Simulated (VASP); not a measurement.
Set up this calculation in VASP 6.6.1, as the native input.

| Property | Result |
| --- | --- |
| Task | single point |
| Functional | PBE |
| Dispersion | D3(BJ) |
| Potentials or basis | VASP PAW PBE potentials, release 64 (Nb_sv, Te) |
| Cutoff | 400 eV |
| k mesh | 9 × 9 × 1 |
| Occupations | gaussian, width 0.1 eV |
| Spin | no spin polarisation |
| Dipole correction | yes |
| Further INCAR settings | ALGO = Normal; EDIFF = 1e-06; NBANDS = 20; NELMDL = -8 |

The structure of NbTe2 lies in POSCAR:

```
NbTe2
1.0
    3.6923461600      0.0000000000      0.0000000000
   -1.8461730800      3.1976655741      0.0000000000
    0.0000000000      0.0000000000     24.4017233858
Nb Te
1 2
Direct
    0.6666666667      1.3333333333      0.5263835024
    0.3333333333      0.6666666667      0.6024870930
    0.3333333333      0.6666666667      0.4502799118
```

The input as run:

INCAR

```
SYSTEM = NbTe2
ALGO = Normal
DIPOL = 0.5 0.5 0.526
EDIFF = 1E-6
ENCUT = 400
GGA = PE
GGA_COMPAT = .FALSE.
IDIPOL = 3
ISIF = 2
ISMEAR = 0
IVDW = 12
LASPH = .TRUE.
LCHARG = .TRUE.
LDIPOL = .TRUE.
LELF = .TRUE.
LREAL = .FALSE.
LVACPOTAV = .TRUE.
LVHAR = .TRUE.
LWAVE = .FALSE.
NBANDS = 20
NELM = 120
NELMDL = -8
PREC = Accurate
SIGMA = 0.1
```

KPOINTS

```
k-points
0
G
  9 9 1
  0 0 0
```

Potentials or basis: VASP PAW PBE potentials, release 64 (Nb_sv, Te).

Run with:

```sh
$ cat potpaw_PBE.64/Nb_sv/POTCAR potpaw_PBE.64/Te/POTCAR > POTCAR
$ mpirun -np 1 vasp_std > vasp.out
```

It gave:

```
Largest force              : 0.278 eV/Å
Band gap on the k mesh     : zero (an odd number of electrons rules out a gap without spin polarisation)
Dispersion energy per atom : -0.376 eV
```

Caveat: spin-orbit coupling is left out, which moves the levels of the heavy elements; an odd number of electrons without spin polarisation forces a metal; a magnetic or distorted state may lie lower.

It took 100 s on 1 thread of Intel Xeon 8481C, with other jobs on the host, peak memory 0.3 GiB.
